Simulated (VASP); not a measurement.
# HfB2 (P6/mmm) in VASP: settings compared

HfB2 is run at these levels: r2SCAN, PBE+D4, BLYP+D3(BJ); tasks: single point, relaxation of shape and atoms at fixed volume.

All numbers are computed with VASP 6.6.1; they aren't measurements. Logs are shortened: lines on timing, memory, paths and dates and some standing lists are left out, and cuts for length are marked.

## 1. The cell of the first run

Symmetry: P6/mmm, No. 191, hexagonal system. The conventional cell has a = 3.177 Å, b = 3.177 Å, c = 3.527 Å, α = 90.00°, β = 90.00°, γ = 120.00°. Hf (site symmetry 6/mmm) has 12 B at 2.54 Å and 6 Hf at 3.18 Å within 3.4 Å. B (site symmetry -6m2) has 3 B at 1.83 Å within 2.4 Å.

## 2. Single point, r2SCAN (volume scaled by 1.04)

The input, POSCAR:

```
HfB2
1.0
    3.1765295781      0.0000000000      0.0000000000
   -1.5882647890      2.7509553105      0.0000000000
    0.0000000000      0.0000000000      3.5265030457
Hf B
1 2
Direct
    0.0000000000      0.0000000000      0.0000000000
    0.3333333333      0.6666666667      0.5000000000
    0.6666666667      0.3333333333      0.5000000000
```

The input, INCAR.step1:

```
ALGO = Normal
EDIFF = 1E-4
ENCUT = 520
GGA = PE
ISMEAR = 0
LASPH = True
LCHARG = False
LREAL = False
LWAVE = True
NBANDS = 15
NELM = 100
PREC = Accurate
SIGMA = 0.05
```

The input, INCAR.step2:

```
ALGO = Normal
EDIFF = 1E-6
ENCUT = 520
ISIF = 2
ISMEAR = 0
ISTART = 1
LASPH = True
LCHARG = False
LMIXTAU = True
LREAL = False
LWAVE = False
METAGGA = R2SCAN
NBANDS = 15
NELM = 100
PREC = Accurate
SIGMA = 0.05
```

The input, KPOINTS:

```
k-points
0
Gamma
  8 8 8
```

Potentials or basis: VASP PAW PBE potentials, release 64 (Hf_pv, B).

On the command line:

```
$ cat potpaw_PBE.64/Hf_pv/POTCAR potpaw_PBE.64/B/POTCAR > POTCAR
$ cp INCAR.step1 INCAR
$ mpirun -np 1 vasp_std > vasp.out
$ cp INCAR.step2 INCAR
$ mpirun -np 1 vasp_std > vasp.out
```

OUTCAR:

```text
EDIFF = 1E-6
   ENCUT = 520
   ISIF = 2
   ISMEAR = 0
   ISTART = 1
   LASPH = True
   LREAL = False
   METAGGA = R2SCAN
   NELM = 100
   PREC = Accurate

 ion  position               nearest neighbor table
   1  0.000  0.000  0.000-   2 2.54   3 2.54   2 2.54   3 2.54   2 2.54   2 2.54   3 2.54   3 2.54
                             3 2.54   3 2.54   2 2.54   2 2.54
   2  0.333  0.667  0.500-   3 1.83   3 1.83   3 1.83   1 2.54   1 2.54   1 2.54   1 2.54   1 2.54
                             1 2.54
   3  0.667  0.333  0.500-   2 1.83   2 1.83   2 1.83   1 2.54   1 2.54   1 2.54   1 2.54   1 2.54
                             1 2.54

  LATTYP: Found a hexagonal cell.
 ALAT       =     3.1765295781
 C/A-ratio  =     1.1101747863

  Lattice vectors:

 A1 = (   3.1765295781,   0.0000000000,   0.0000000000)
 A2 = (  -1.5882647890,   2.7509553105,   0.0000000000)
 A3 = (   0.0000000000,   0.0000000000,   3.5265030457)

Analysis of symmetry for initial positions (statically):
=====================================================================
 Subroutine PRICEL returns:
 Original cell was already a primitive cell.

 Routine SETGRP: Setting up the symmetry group for a
 hexagonal supercell.

 Subroutine GETGRP returns: Found 24 space group operations
 (whereof 24 operations were pure point group operations)
 out of a pool of 24 trial point group operations.

The static configuration has the point symmetry D_6h.

Analysis of symmetry for dynamics (positions and initial velocities):
=====================================================================
 Subroutine PRICEL returns:
 Original cell was already a primitive cell.

 Routine SETGRP: Setting up the symmetry group for a
 hexagonal supercell.

 Subroutine GETGRP returns: Found 24 space group operations
 (whereof 24 operations were pure point group operations)
 out of a pool of 24 trial point group operations.

The dynamic configuration has the point symmetry D_6h.

 Subroutine INISYM returns: Found 24 space group operations
 (whereof 24 operations are pure point group operations),
 and found     1 'primitive' translations

----------------------------------------------------------------------------------------

                                     Primitive cell

  volume of cell :      30.8163

  direct lattice vectors                    reciprocal lattice vectors
     3.176529578  0.000000000  0.000000000     0.314808969  0.181755043  0.000000000
    -1.588264789  2.750955311  0.000000000     0.000000000  0.363510085  0.000000000
     0.000000000  0.000000000  3.526503046     0.000000000  0.000000000  0.283567031

  length of vectors
     3.176529578  3.176529578  3.526503046     0.363510085  0.363510085  0.283567031

  position of ions in fractional coordinates (direct lattice)
     0.000000000  0.000000000  0.000000000
     0.333333333  0.666666667  0.500000000
     0.666666667  0.333333333  0.500000000

  ion indices of the primitive-cell ions
   primitive index   ion index
                 1           1
                 2           2
                 3           3

----------------------------------------------------------------------------------------

 KPOINTS: k-points

Automatic generation of k-mesh.
 Grid dimensions read from file:
 generate k-points for:    8    8    8

 Generating k-lattice:

  Cartesian coordinates                     Fractional coordinates (reciprocal lattice)
     0.039351121  0.022719380  0.000000000     0.125000000 -0.000000000  0.000000000
     0.000000000  0.045438761  0.000000000     0.000000000  0.125000000  0.000000000
     0.000000000  0.000000000  0.035445879     0.000000000  0.000000000  0.125000000

  Length of vectors
     0.045438761  0.045438761  0.035445879

  Shift w.r.t. Gamma in fractional coordinates (k-lattice)
     0.000000000  0.000000000  0.000000000

 Subroutine IBZKPT returns following result:
 ===========================================

 Found     50 irreducible k-points:

 Following reciprocal coordinates:
            Coordinates               Weight
  0.000000  0.000000  0.000000      1.000000
  0.125000  0.000000  0.000000      6.000000
  0.250000  0.000000  0.000000      6.000000
  0.375000  0.000000  0.000000      6.000000
  0.500000  0.000000  0.000000      3.000000
  0.125000  0.125000  0.000000      6.000000
[... 16 lines left out ...]
  0.250000  0.000000  0.250000     12.000000
  0.375000  0.000000  0.250000     12.000000
 [... further k-points ...]
   k-points           NKPTS =     50   k-points in BZ     NKDIM =     50   number of bands    NBANDS=     15
   number of dos      NEDOS =    301   number of ions     NIONS =      3
   total plane-waves  NPLWV =  16128
   dimension x,y,z NGX =    24 NGY =   24 NGZ =   28
   dimension x,y,z NGXF=    48 NGYF=   48 NGZF=   56
   ions per type =               1   2
   NGX,Y,Z   is equivalent  to a cutoff of  12.56, 12.56, 13.20 a.u.
   NGXF,Y,Z  is equivalent  to a cutoff of  25.12, 25.12, 26.40 a.u.
 SYSTEM =  unknown system
   PREC   = accura    normal or accurate (medium, high low for compatibility)
   ISTART =      1    job   : 0-new  1-cont  2-samecut
   ICHARG =      0    charge: 1-file 2-atom 10-const
   ISPIN  =      1    spin polarized calculation?
   LNONCOLLINEAR =      F non collinear calculations
   LSORBIT =      F    spin-orbit coupling
   LASPH  =      T    aspherical Exc in radial PAW
   ENCUT  =  520.0 eV  38.22 Ry    6.18 a.u.   5.91  5.91  6.56*2*pi/ulx,y,z
   NELM   =    100;   NELMIN=  2; NELMDL=  0     # of ELM steps
   EDIFF  = 0.1E-05   stopping-criterion for ELM
   LREAL  =      F    real-space projection
   EDIFFG = 0.1E-04   stopping-criterion for IOM
   NSW    =      0    number of steps for IOM
   IBRION =     -1    ionic relax: 0-MD 1-quasi-New 2-CG
   NFREE  =      0    steps in history (QN), initial steepest desc. (CG)
   ISIF   =      2    stress and relaxation
   ISYM   =      2    0-nonsym 1-usesym 2-fastsym
   POTIM  = 0.5000    time-step for ionic-motion
   TEBEG  =    0.0;   TEEND  =   0.0 temperature during run
   PSTRESS=    0.0 pullay stress
   NELECT =      16.0000    total number of electrons
   NUPDOWN=      -1.0000    fix difference up-down
   EMIN   =  10.00;   EMAX   =-10.00  energy-range for DOS
   EFERMI =   0.00;   METHOD = LEGACY
   ISMEAR =     0;   SIGMA  =   0.05  broadening in eV -4-tet -1-fermi 0-gaus
   EFERMI_NEDOS =   21; number of points for ismear=-14 and -15
   IALGO  =     38    algorithm
   IMIX   =      4    mixing-type and parameters
     AMIX     =   0.40;   BMIX     =  1.00
     AMIX_MAG =   1.60;   BMIX_MAG =  1.00
  volume/ion in A,a.u.               =      10.27        69.32
  Fermi-wavevector in a.u.,A,eV,Ry     =   1.315794  2.486490 23.555957  1.731314
  Thomas-Fermi vector in A             =   2.445952
   LORBIT       =      0    0 simple, 1 ext, 2 COOP (PROOUT), +10 PAW based schemes
   METAGGA = R2SCAN    functional components
   LHFCALC =     F    Hartree Fock is set to
   AEXX    =    0.0000 exact exchange contribution
   IVDW    =     0    specifies the selected vdW correction
   LEPSILON=     F    determine dielectric tensor
   LRPA    =     F    only Hartree local field effects (RPA)
 non-spin polarized calculation
 Gauss-broadening in eV      SIGMA  =   0.05
  energy-cutoff  :      520.00
  volume of cell :       30.82
 maximum number of plane-waves:       844
 NGX is ok and might be reduce to    24
   NGX = 11   NGY = 11   NGZ = 13

 number of electron      16.0000000 magnetization

 Free energy of the ion-electron system (eV)
  ---------------------------------------------------
  ext. energy  EPLUGINS =         0.00000000
  ---------------------------------------------------
  free energy    TOTEN  =       -63.04429518 eV

  energy without entropy =      -63.04364347  energy(sigma->0) =      -63.04396933

 E-fermi :   7.4576     XC(G=0): -13.3558

 val. band max:        7.3464635894   @ k =   0.1250   0.0000   0.3750
 cond. band min:       7.4650048676   @ k =   0.1250   0.1250   0.2500
 fundamental gap:      0.1185412782
 Fermi energy:         7.4576401054

 k-point     1 :       0.0000    0.0000    0.0000
  band No.  band energies     occupation
      1     -24.5704      2.00000
      2     -24.0894      2.00000
      3     -24.0894      2.00000
      4      -7.0285      2.00000
      5       4.3355      2.00000
      6       4.4120      2.00000
      7       4.4706      2.00000
      8       4.4706      2.00000
      9      11.4859      0.00000
     10      11.4859      0.00000
     11      12.1610      0.00000
     12      12.1610      0.00000
     13      12.2840      0.00000
     14      12.4578      0.00000
     15      12.4578      0.00000

 k-point     2 :       0.1250    0.0000    0.0000
  band No.  band energies     occupation
      1     -24.5528      2.00000
      2     -24.1967      2.00000
      3     -24.1132      2.00000
      4      -6.6902      2.00000
      5       3.4879      2.00000
      6       4.1016      2.00000
      7       4.4141      2.00000
      8       4.7315      2.00000
      9      10.3954      0.00000
     10      11.2383      0.00000
     11      11.2613      0.00000
     12      11.7915      0.00000
     13      13.3149      0.00000
     14      13.7064      0.00000
     15      14.4073      0.00000

 k-point     3 :       0.2500    0.0000    0.0000
  band No.  band energies     occupation
      1     -24.5102      2.00000
      2     -24.4471      2.00000
      3     -24.1699      2.00000
      4      -5.7413      2.00000
      5       1.5302      2.00000
      6       3.6494      2.00000
      7       4.1960      2.00000
      8       5.1644      2.00000
      9       9.5026      0.00000
     10      10.7757      0.00000
     11      11.2047      0.00000
     12      11.4165      0.00000
     13      13.5042      0.00000
     14      15.1804      0.00000
     15      16.4549      0.00000
[... 343 lines left out ...]
 k-point    23 :       0.2500    0.0000    0.2500
  band No.  band energies     occupation
      1     -24.6229      2.00000
      2     -24.4313      2.00000
      3     -24.1590      2.00000
      4      -5.1034      2.00000
      5       1.2229      2.00000
      6       2.4507      2.00000
      7       3.8403      2.00000
      8       5.8025      2.00000
      9       8.9032      0.00000
     10       9.8531      0.00000
     11      12.6654      0.00000
     12      12.9053      0.00000
     13      13.1524      0.00000
     14      16.0174      0.00000
     15      17.0358      0.00000

 k-point    24 :       0.3750    0.0000    0.2500
  band No.  band energies     occupation
      1     -24.6682      2.00000
      2     -24.5714      2.00000
      3     -24.2138      2.00000
      4      -3.9900      2.00000
      5      -0.5735      2.00000
      6       3.1566      2.00000
      7       3.1863      2.00000
      8       4.6965      2.00000
      9       9.0449      0.00000
     10      11.2924      0.00000
     11      12.5812      0.00000
     12      13.3787      0.00000
     13      14.3882      0.00000
     14      16.0945      0.00000
     15      19.3354      0.00000

 [... further k-points ...]
[... 5 lines left out ...]
  --------------------------------------------------------------------------------------
  -------------------------------------------------------------------------------------
  Total       -1.9179577     -1.9179577     -1.9159401     -0.0000000      0.0000000      0.0000000
  in kB      -99.7169317    -99.7169317    -99.6120352     -0.0000000      0.0000000      0.0000000
  external PRESSURE =     -99.6819662 kB  Pullay stress =       0.0000000 kB

 VOLUME and BASIS-vectors are now :
 -----------------------------------------------------------------------------
  energy-cutoff  :      520.00
  volume of cell :       30.82
      direct lattice vectors                 reciprocal lattice vectors
     3.176529578  0.000000000  0.000000000     0.314808969  0.181755043  0.000000000
    -1.588264789  2.750955311  0.000000000     0.000000000  0.363510085  0.000000000
     0.000000000  0.000000000  3.526503046     0.000000000  0.000000000  0.283567031

 POSITION                                       TOTAL-FORCE (eV/Angst)
 -----------------------------------------------------------------------------------
      0.00000      0.00000      0.00000         0.000000      0.000000      0.000000
     -0.00000      1.83397      1.76325         0.000000      0.000000     -0.000000
      1.58826      0.91699      1.76325        -0.000000     -0.000000      0.000000
 -----------------------------------------------------------------------------------
    total drift:                               -0.000000      0.000000     -0.000000

  FREE ENERGIE OF THE ION-ELECTRON SYSTEM (eV)
  ---------------------------------------------------
  free  energy   TOTEN  =       -63.0442951844 eV

  energy  without entropy=      -63.0436434712  energy(sigma->0) =      -63.04396933
```

Run time: 47 s. Hardware: 1 thread of Intel Xeon Platinum 8488C (Sapphire Rapids), shared host; peak memory 0.16 GiB.

Results:

- Free energy: -63.0443 eV
- Pressure: -10.0 GPa
- Band gap on the k mesh: zero (band 8 reaches 8.05 eV, above the bottom of band 9 at 7.46 eV)

Levels at points of the mesh, in eV from the Fermi level:
```tsv
k point	band 4	band 5	band 6	band 7	band 8	band 9	band 10	band 11	band 12	band 13
(0.00, 0.00, 0.00)	-14.49	-3.12	-3.05	-2.99	-2.99	4.03	4.03	4.70	4.70	4.83
(0.50, 0.00, 0.00)	-10.22	-9.80	-4.27	-3.67	-2.89	2.06	2.73	5.55	5.70	6.16
(0.00, 0.00, 0.50)	-12.23	-8.73	-1.28	-1.28	0.32	0.32	1.03	1.03	2.25	5.23
(0.50, 0.00, 0.50)	-10.93	-8.07	-5.14	-4.86	-3.11	3.88	4.17	6.19	7.06	7.32
```

Caveat: the PAW data sets were made with another functional, which shifts forces and pressure a little; spin-orbit coupling is left out, which moves the levels of the heavy elements.

## 3. Relaxation of shape and atoms at fixed volume, PBE+D4 (volume scaled by 0.96)

The input, INCAR:

```
  PREC = Accurate
  ENCUT = 600
  EDIFF = 1E-6
  ISMEAR = 0
  SIGMA = 0.05
  LREAL = False
  LASPH = True
  NELM = 60
  ALGO = Normal
  ISIF = 4
  LWAVE = False
  LCHARG = False
  GGA = PE
  IVDW = 13
  IBRION = 2
  NSW = 60
  EDIFFG = -0.01
```

The input, KPOINTS:

```
regular mesh
0
Gamma
  8 8 8
```

The input, POSCAR:

```
HfB2
1.0
    3.0896893941      0.0000000000      0.0000000000
   -1.5448446970      2.6757495051      0.0000000000
    0.0000000000      0.0000000000      3.3866042875
Hf B
1 2
Direct
    0.0000000000      0.0000000000      0.0000000000
    0.3333333333      0.6666666667      0.5000000000
    0.6666666667      0.3333333333      0.5000000000
```

Potentials or basis: VASP PAW PBE potentials, release 64 (Hf_pv, B).

On the command line:

```
$ cat potpaw_PBE.64/Hf_pv/POTCAR potpaw_PBE.64/B/POTCAR > POTCAR
$ mpirun -np 1 vasp_std > vasp.out
```

OUTCAR:

```text
PREC = Accurate
   ENCUT = 600
   EDIFF = 1E-6
   ISMEAR = 0
   LREAL = False
   LASPH = True
   NELM = 60
   ISIF = 4
   GGA = PE
   IVDW = 13
   IBRION = 2
   NSW = 60
   EDIFFG = -0.01

 ion  position               nearest neighbor table
   1  0.000  0.000  0.000-   2 2.46   3 2.46   2 2.46   3 2.46   2 2.46   2 2.46   3 2.46   3 2.46
                             3 2.46   3 2.46   2 2.46   2 2.46
   2  0.333  0.667  0.500-   3 1.78   3 1.78   3 1.78   1 2.46   1 2.46   1 2.46   1 2.46   1 2.46
                             1 2.46
[... 568 lines left out ...]
  --------------------------------------------------------------------------------------
  -------------------------------------------------------------------------------------
  Total       1.98800     1.98800     1.95990     0.00000     0.00000    -0.00000
  in kB     113.76327   113.76327   112.15512     0.00000     0.00000    -0.00000
  external pressure =      113.23 kB  Pullay stress =        0.00 kB

 VOLUME and BASIS-vectors are now :
 -----------------------------------------------------------------------------
  energy-cutoff  :      600.00
  volume of cell :       28.00
      direct lattice vectors                 reciprocal lattice vectors
     3.089689394  0.000000000  0.000000000     0.323657129  0.186863531  0.000000000
    -1.544844697  2.675749505  0.000000000     0.000000000  0.373727062  0.000000000
     0.000000000  0.000000000  3.386604287     0.000000000  0.000000000  0.295281029

 POSITION                                       TOTAL-FORCE (eV/Angst)
 -----------------------------------------------------------------------------------
      0.00000      0.00000      0.00000         0.000000     -0.000000      0.000000
     -0.00000      1.78383      1.69330         0.000000      0.000000     -0.000000
      1.54484      0.89192      1.69330        -0.000000      0.000000      0.000000
 -----------------------------------------------------------------------------------
    total drift:                               -0.000000      0.000000      0.000000

  FREE ENERGIE OF THE ION-ELECTRON SYSTEM (eV)
  ---------------------------------------------------
  free  energy   TOTEN  =       -27.2934223096 eV

  energy  without entropy=      -27.2927754425  energy(sigma->0) =      -27.29309888

 reached required accuracy - stopping structural energy minimisation
```

OSZICAR:

```text
N       E                     dE             d eps       ncg     rms          rms(c)
DAV:   1     0.338018582342E+02    0.33802E+02   -0.92588E+03  1200   0.143E+03
DAV:   2    -0.268300299673E+02   -0.60632E+02   -0.57187E+02  1428   0.264E+02
DAV:   3    -0.287049778703E+02   -0.18749E+01   -0.18462E+01  1572   0.349E+01
DAV:   4    -0.287218465070E+02   -0.16869E-01   -0.16759E-01  1452   0.335E+00
DAV:   5    -0.287220182088E+02   -0.17170E-03   -0.17144E-03  1516   0.276E-01    0.585E+01
DAV:   6    -0.264255114683E+02    0.22965E+01   -0.52167E+00  1412   0.155E+01    0.422E+01
DAV:   7    -0.263773160070E+02    0.48195E-01   -0.16785E+00  1492   0.928E+00    0.116E+01
DAV:   8    -0.263025520642E+02    0.74764E-01   -0.47559E-01  1416   0.498E+00    0.188E+00
DAV:   9    -0.262992726050E+02    0.32795E-02   -0.25393E-02  1432   0.133E+00    0.245E-01
DAV:  10    -0.262992691469E+02    0.34581E-05   -0.57879E-04  1448   0.217E-01    0.336E-01
DAV:  11    -0.262992655406E+02    0.36063E-05   -0.88077E-05  1460   0.747E-02    0.136E-01
DAV:  12    -0.262992621905E+02    0.33501E-05   -0.77643E-06  1464   0.253E-02    0.257E-02
DAV:  13    -0.262992624072E+02   -0.21665E-06   -0.31292E-07   832   0.571E-03
   1 F= -.27293422E+02 E0= -.27293099E+02  d E =-.272934E+02
```

Wall time 24 s (1 thread of Intel Xeon Platinum 8488C (Sapphire Rapids), shared host); peak memory 0.17 GiB.

Results:

| Item | Value |
| --- | --- |
| Free energy | -27.2934 eV |
| Pressure after relaxing | 11.3 GPa |
| Band gap on the k mesh | zero (band 8 reaches 8.66 eV, above the bottom of band 9 at 8.14 eV) |
| Dispersion energy per atom | -0.331 eV |

Final structure:
```xyz
3
Lattice="3.0897 0.0000 0.0000 -1.5448 2.6757 0.0000 0.0000 0.0000 3.3866" Properties=species:S:1:pos:R:3 pbc="T T T"
Hf    0.0000    0.0000    0.0000
B     0.0000    1.7838    1.6933
B     1.5448    0.8919    1.6933
```

Caveat: the relaxation stopped at its first step, so nothing moved; spin-orbit coupling is left out, which moves the levels of the heavy elements; pairwise dispersion overbinds metals, which lowers pressure and volume.

(Continued in part 2 of 2.)
